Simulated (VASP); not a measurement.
# SnO3 (ReO3 type) (Pm-3m) in VASP: single point with PBE

Aim: the single point of SnO3 (ReO3 type) with PBE.

Everything below comes from runs of VASP 6.6.1. Logs are shortened: lines on timing, memory, paths and dates and some standing lists are left out, and cuts for length are marked.

**1. The cell of the first run**

It takes space group Pm-3m (No. 221, cubic). Conventional cell: a = 4.048 Å, b = 4.048 Å, c = 4.048 Å, α = 90.00°, β = 90.00°, γ = 90.00°. Within 2.7 Å of Sn (site symmetry m-3m) lie 6 O at 2.02 Å. O (site symmetry 4/mmm) has 2 Sn at 2.02 Å within 2.7 Å.

**2. Single point, PBE**

Input file INCAR:

```
SYSTEM = SnO3
PREC     = Accurate       ! precision mode
ENCUT    = 520            ! plane-wave cutoff, eV
EDIFF    = 1E-7           ! SCF threshold, eV
ISMEAR   = -1             ! smearing method
SIGMA    = 0.06122561905347299 ! smearing width, eV
LREAL    = .FALSE.        ! projectors in reciprocal space
LASPH    = .TRUE.         ! aspherical terms in the spheres
NELM     = 60             ! most SCF steps
ALGO     = Normal         ! electronic algorithm
ISIF     = 2              ! what is computed and relaxed
LWAVE    = .FALSE.        ! write WAVECAR
LCHARG   = .FALSE.        ! write CHGCAR
GGA      = PE             ! functional
NBANDS   = 24             ! bands
```

Input file KPOINTS:

```
regular mesh
0
G
  27 27 27
  0 0 0
```

Input file POSCAR:

```
SnO3
1.0
    4.0475354536      0.0000000000      0.0000000000
    0.0000000000      4.0475354536      0.0000000000
    0.0000000000      0.0000000000      4.0475354536
Sn O
1 3
Direct
    0.0000000000      0.0000000000      0.0000000000
    0.5000000000      0.0000000000      0.0000000000
    0.0000000000      0.5000000000      0.0000000000
    0.0000000000      0.0000000000      0.5000000000
```

Potentials or basis: VASP PAW PBE potentials, release 64 (Sn_d, O).

The run is started by

```bash
> cat potpaw_PBE.64/Sn_d/POTCAR potpaw_PBE.64/O/POTCAR > POTCAR
> mpirun -np 1 vasp_std > vasp.out
```

OUTCAR:

```text
SYSTEM = SnO3
   PREC = Accurate
   ENCUT = 520
   EDIFF = 1E-7
   ISMEAR = -1
   LREAL = .FALSE.
   LASPH = .TRUE.
   NELM = 60
   ISIF = 2
   GGA = PE

 ion  position               nearest neighbor table
   1  0.000  0.000  0.000-   2 2.02   3 2.02   4 2.02   4 2.02   3 2.02   2 2.02
   2  0.500  0.000  0.000-   1 2.02   1 2.02
   3  0.000  0.500  0.000-   1 2.02   1 2.02
   4  0.000  0.000  0.500-   1 2.02   1 2.02

  LATTYP: Found a simple cubic cell.
 ALAT       =     4.0475354536

  Lattice vectors:

 A1 = (   4.0475354536,   0.0000000000,   0.0000000000)
 A2 = (   0.0000000000,   4.0475354536,   0.0000000000)
 A3 = (   0.0000000000,   0.0000000000,   4.0475354536)

Analysis of symmetry for initial positions (statically):
=====================================================================
 Subroutine PRICEL returns:
 Original cell was already a primitive cell.

 Routine SETGRP: Setting up the symmetry group for a
 simple cubic supercell.

 Subroutine GETGRP returns: Found 48 space group operations
 (whereof 48 operations were pure point group operations)
 out of a pool of 48 trial point group operations.

The static configuration has the point symmetry O_h .

Analysis of symmetry for dynamics (positions and initial velocities):
=====================================================================
 Subroutine PRICEL returns:
 Original cell was already a primitive cell.

 Routine SETGRP: Setting up the symmetry group for a
 simple cubic supercell.

 Subroutine GETGRP returns: Found 48 space group operations
 (whereof 48 operations were pure point group operations)
 out of a pool of 48 trial point group operations.

The dynamic configuration has the point symmetry O_h .

 Subroutine INISYM returns: Found 48 space group operations
 (whereof 48 operations are pure point group operations),
 and found     1 'primitive' translations

----------------------------------------------------------------------------------------

                                     Primitive cell

  volume of cell :      66.3089

  direct lattice vectors                    reciprocal lattice vectors
     4.047535454  0.000000000  0.000000000     0.247063926  0.000000000  0.000000000
     0.000000000  4.047535454  0.000000000     0.000000000  0.247063926  0.000000000
     0.000000000  0.000000000  4.047535454     0.000000000  0.000000000  0.247063926

  length of vectors
     4.047535454  4.047535454  4.047535454     0.247063926  0.247063926  0.247063926

  position of ions in fractional coordinates (direct lattice)
     0.000000000  0.000000000  0.000000000
     0.500000000  0.000000000  0.000000000
     0.000000000  0.500000000  0.000000000
     0.000000000  0.000000000  0.500000000

  ion indices of the primitive-cell ions
   primitive index   ion index
                 1           1
                 2           2
                 3           3
                 4           4

----------------------------------------------------------------------------------------

 KPOINTS: regular mesh

Automatic generation of k-mesh.
 Grid dimensions read from file:
 generate k-points for:   27   27   27

 Generating k-lattice:

  Cartesian coordinates                     Fractional coordinates (reciprocal lattice)
     0.009150516  0.000000000  0.000000000     0.037037037  0.000000000  0.000000000
     0.000000000  0.009150516  0.000000000     0.000000000  0.037037037  0.000000000
     0.000000000  0.000000000  0.009150516     0.000000000  0.000000000  0.037037037

  Length of vectors
     0.009150516  0.009150516  0.009150516

  Shift w.r.t. Gamma in fractional coordinates (k-lattice)
     0.000000000  0.000000000  0.000000000

 Subroutine IBZKPT returns following result:
 ===========================================

 Found    560 irreducible k-points:

 Following reciprocal coordinates:
            Coordinates               Weight
  0.000000  0.000000  0.000000      1.000000
  0.037037  0.000000  0.000000      6.000000
  0.074074  0.000000  0.000000      6.000000
  0.111111  0.000000  0.000000      6.000000
  0.148148  0.000000  0.000000      6.000000
  0.185185  0.000000  0.000000      6.000000
[... 16 lines left out ...]
  0.333333  0.037037  0.000000     24.000000
  0.370370  0.037037  0.000000     24.000000
 [... further k-points ...]
   k-points           NKPTS =    560   k-points in BZ     NKDIM =    560   number of bands    NBANDS=     24
   number of dos      NEDOS =    301   number of ions     NIONS =      4
   total plane-waves  NPLWV =  27000
   dimension x,y,z NGX =    30 NGY =   30 NGZ =   30
   dimension x,y,z NGXF=    60 NGYF=   60 NGZF=   60
   ions per type =               1   3
   NGX,Y,Z   is equivalent  to a cutoff of  12.32, 12.32, 12.32 a.u.
   NGXF,Y,Z  is equivalent  to a cutoff of  24.64, 24.64, 24.64 a.u.
 SYSTEM =  SnO3
   PREC   = accura    normal or accurate (medium, high low for compatibility)
   ISTART =      0    job   : 0-new  1-cont  2-samecut
   ICHARG =      2    charge: 1-file 2-atom 10-const
   ISPIN  =      1    spin polarized calculation?
   LNONCOLLINEAR =      F non collinear calculations
   LSORBIT =      F    spin-orbit coupling
   LASPH  =      T    aspherical Exc in radial PAW
   ENCUT  =  520.0 eV  38.22 Ry    6.18 a.u.   7.53  7.53  7.53*2*pi/ulx,y,z
   NELM   =     60;   NELMIN=  2; NELMDL= -5     # of ELM steps
   EDIFF  = 0.1E-06   stopping-criterion for ELM
   LREAL  =      F    real-space projection
   EDIFFG = 0.1E-05   stopping-criterion for IOM
   NSW    =      0    number of steps for IOM
   IBRION =     -1    ionic relax: 0-MD 1-quasi-New 2-CG
   NFREE  =      0    steps in history (QN), initial steepest desc. (CG)
   ISIF   =      2    stress and relaxation
   ISYM   =      2    0-nonsym 1-usesym 2-fastsym
   POTIM  = 0.5000    time-step for ionic-motion
   TEBEG  =    0.0;   TEEND  =   0.0 temperature during run
   PSTRESS=    0.0 pullay stress
   NELECT =      32.0000    total number of electrons
   NUPDOWN=      -1.0000    fix difference up-down
   EMIN   =  10.00;   EMAX   =-10.00  energy-range for DOS
   EFERMI =   0.00;   METHOD = LEGACY
   ISMEAR =    -1;   SIGMA  =   0.06  broadening in eV -4-tet -1-fermi 0-gaus
   EFERMI_NEDOS =   21; number of points for ismear=-14 and -15
   IALGO  =     38    algorithm
   IMIX   =      4    mixing-type and parameters
     AMIX     =   0.40;   BMIX     =  1.00
     AMIX_MAG =   1.60;   BMIX_MAG =  1.00
  volume/ion in A,a.u.               =      16.58       111.87
  Fermi-wavevector in a.u.,A,eV,Ry     =   1.284106  2.426608 22.435026  1.648928
  Thomas-Fermi vector in A             =   2.416319
   LORBIT       =      0    0 simple, 1 ext, 2 COOP (PROOUT), +10 PAW based schemes
   GGA     = PE    functional components
   LHFCALC =     F    Hartree Fock is set to
   AEXX    =    0.0000 exact exchange contribution
   IVDW    =     0    specifies the selected vdW correction
   LEPSILON=     F    determine dielectric tensor
   LRPA    =     F    only Hartree local field effects (RPA)
 non-spin polarized calculation
  energy-cutoff  :      520.00
  volume of cell :       66.31
 maximum number of plane-waves:      1809
   NGX = 15   NGY = 15   NGZ = 15

 number of electron      31.9999989 magnetization

 Free energy of the ion-electron system (eV)
  ---------------------------------------------------
  ext. energy  EPLUGINS =         0.00000000
  ---------------------------------------------------
  free energy    TOTEN  =       -20.18158164 eV

  energy without entropy =      -20.11635327  energy(sigma->0) =      -20.14896745

 E-fermi :   0.0959     XC(G=0):  -8.7452

 val. band max:        0.0950936598   @ k =   0.4074   0.3333   0.2222
 cond. band min:       0.0974861265   @ k =   0.3333   0.3333   0.2222
 fundamental gap:      0.0023924667
 Fermi energy:         0.0959167732

 k-point     1 :       0.0000    0.0000    0.0000
  band No.  band energies     occupation
      1     -20.0115      2.00000
      2     -20.0115      2.00000
      3     -18.9200      2.00000
      4     -18.9200      2.00000
      5     -18.9200      2.00000
      6     -17.5361      2.00000
[... 16 lines left out ...]
     23      14.4821      0.00000
     24      14.4821      0.00000

 k-point     2 :       0.0370    0.0000    0.0000
  band No.  band energies     occupation
      1     -20.0115      2.00000
      2     -20.0067      2.00000
      3     -18.9202      2.00000
      4     -18.9202      2.00000
      5     -18.9200      2.00000
      6     -17.5312      2.00000
[... 16 lines left out ...]
     23      14.4999      0.00000
     24      14.6799      0.00000

 k-point     3 :       0.0741    0.0000    0.0000
  band No.  band energies     occupation
      1     -20.0114      2.00000
      2     -19.9925      2.00000
      3     -18.9210      2.00000
      4     -18.9210      2.00000
      5     -18.9200      2.00000
      6     -17.5163      2.00000
[... 16 lines left out ...]
     23      14.5527      0.00000
     24      14.9073      0.00000

 k-point     4 :       0.1111    0.0000    0.0000
  band No.  band energies     occupation
      1     -20.0112      2.00000
      2     -19.9695      2.00000
      3     -18.9223      2.00000
      4     -18.9223      2.00000
      5     -18.9199      2.00000
      6     -17.4910      2.00000
[... 16 lines left out ...]
     23      14.6390      0.00000
     24      15.1031      0.00000

 k-point     5 :       0.1481    0.0000    0.0000
  band No.  band energies     occupation
      1     -20.0110      2.00000
      2     -19.9388      2.00000
      3     -18.9239      2.00000
      4     -18.9239      2.00000
      5     -18.9199      2.00000
      6     -17.4548      2.00000
[... 16 lines left out ...]
     23      14.7560      0.00000
     24      15.2473      0.00000

 k-point     6 :       0.1852    0.0000    0.0000
  band No.  band energies     occupation
      1     -20.0107      2.00000
      2     -19.9020      2.00000
      3     -18.9259      2.00000
      4     -18.9259      2.00000
      5     -18.9198      2.00000
      6     -17.4068      2.00000
[... 16 lines left out ...]
     23      14.8999      0.00000
     24      15.3133      0.00000
[... 379 lines left out ...]
 k-point    21 :       0.2593    0.0370    0.0000
  band No.  band energies     occupation
      1     -20.0065      2.00000
      2     -19.8156      2.00000
      3     -18.9306      2.00000
      4     -18.9303      2.00000
      5     -18.9200      2.00000
      6     -17.2676      2.00000
[... 16 lines left out ...]
     23      14.9826      0.00000
     24      15.2154      0.00000

 k-point    22 :       0.2963    0.0370    0.0000
  band No.  band energies     occupation
      1     -20.0062      2.00000
      2     -19.7722      2.00000
      3     -18.9328      2.00000
      4     -18.9326      2.00000
      5     -18.9199      2.00000
      6     -17.1785      2.00000
[... 16 lines left out ...]
     23      14.7478      0.00000
     24      15.2746      0.00000

 k-point    23 :       0.3333    0.0370    0.0000
  band No.  band energies     occupation
      1     -20.0059      2.00000
      2     -19.7315      2.00000
      3     -18.9349      2.00000
      4     -18.9346      2.00000
      5     -18.9199      2.00000
      6     -17.0737      2.00000
[... 16 lines left out ...]
     23      14.4251      0.00000
     24      15.2815      0.00000

 k-point    24 :       0.3704    0.0370    0.0000
  band No.  band energies     occupation
      1     -20.0056      2.00000
      2     -19.6956      2.00000
      3     -18.9367      2.00000
      4     -18.9365      2.00000
      5     -18.9198      2.00000
      6     -16.9531      2.00000
[... 16 lines left out ...]
     23      14.0592      0.00000
     24      15.2585      0.00000

 [... further k-points ...]

------------------------ aborting loop because EDIFF is reached ----------------------------------------

  FORCE on cell =-STRESS in cart. coord.  units (eV):
  Direction    XX          YY          ZZ          XY          YZ          ZX
  --------------------------------------------------------------------------------------
  -------------------------------------------------------------------------------------
  Total        1.1467643      1.1467643      1.1467643     -0.0000000     -0.0000000      0.0000000
  in kB       27.7084842     27.7084842     27.7084842     -0.0000000     -0.0000000      0.0000000
  external PRESSURE =      27.7084842 kB  Pullay stress =       0.0000000 kB

 VOLUME and BASIS-vectors are now :
 -----------------------------------------------------------------------------
  energy-cutoff  :      520.00
  volume of cell :       66.31
      direct lattice vectors                 reciprocal lattice vectors
     4.047535454  0.000000000  0.000000000     0.247063926  0.000000000  0.000000000
     0.000000000  4.047535454  0.000000000     0.000000000  0.247063926  0.000000000
     0.000000000  0.000000000  4.047535454     0.000000000  0.000000000  0.247063926

 POSITION                                       TOTAL-FORCE (eV/Angst)
 -----------------------------------------------------------------------------------
      0.00000      0.00000      0.00000         0.000000      0.000000      0.000000
      2.02377      0.00000      0.00000         0.000000      0.000000      0.000000
      0.00000      2.02377      0.00000         0.000000      0.000000      0.000000
      0.00000      0.00000      2.02377         0.000000      0.000000      0.000000
 -----------------------------------------------------------------------------------
    total drift:                                0.000000      0.000000      0.000000

  FREE ENERGIE OF THE ION-ELECTRON SYSTEM (eV)
  ---------------------------------------------------
  free  energy   TOTEN  =       -20.1815816385 eV

  energy  without entropy=      -20.1163532660  energy(sigma->0) =      -20.14896745
```

Run time: 11 min. Hardware: 1 thread of Intel Xeon 8259CL, shared host; peak memory 0.76 GiB.

What came out:

| Quantity | Value |
| --- | --- |
| Free energy | -20.1816 eV |
| Pressure | 2.8 GPa |
| Band gap on the k mesh | zero (bands 16 and 17 overlap by 0.88 eV) |

Levels at points of the mesh, in eV from the Fermi level:
| k point | band 12 | band 13 | band 14 | band 15 | band 16 | band 17 | band 18 | band 19 | band 20 | band 21 |
| --- | --- | --- | --- | --- | --- | --- | --- | --- | --- | --- |
| (0.00, 0.00, 0.00) | -0.41 | -0.41 | -0.41 | -0.34 | -0.34 | -0.34 | 2.34 | 8.18 | 14.26 | 14.26 |

Caveat: spin-orbit coupling is left out, which moves the levels of the heavy elements.
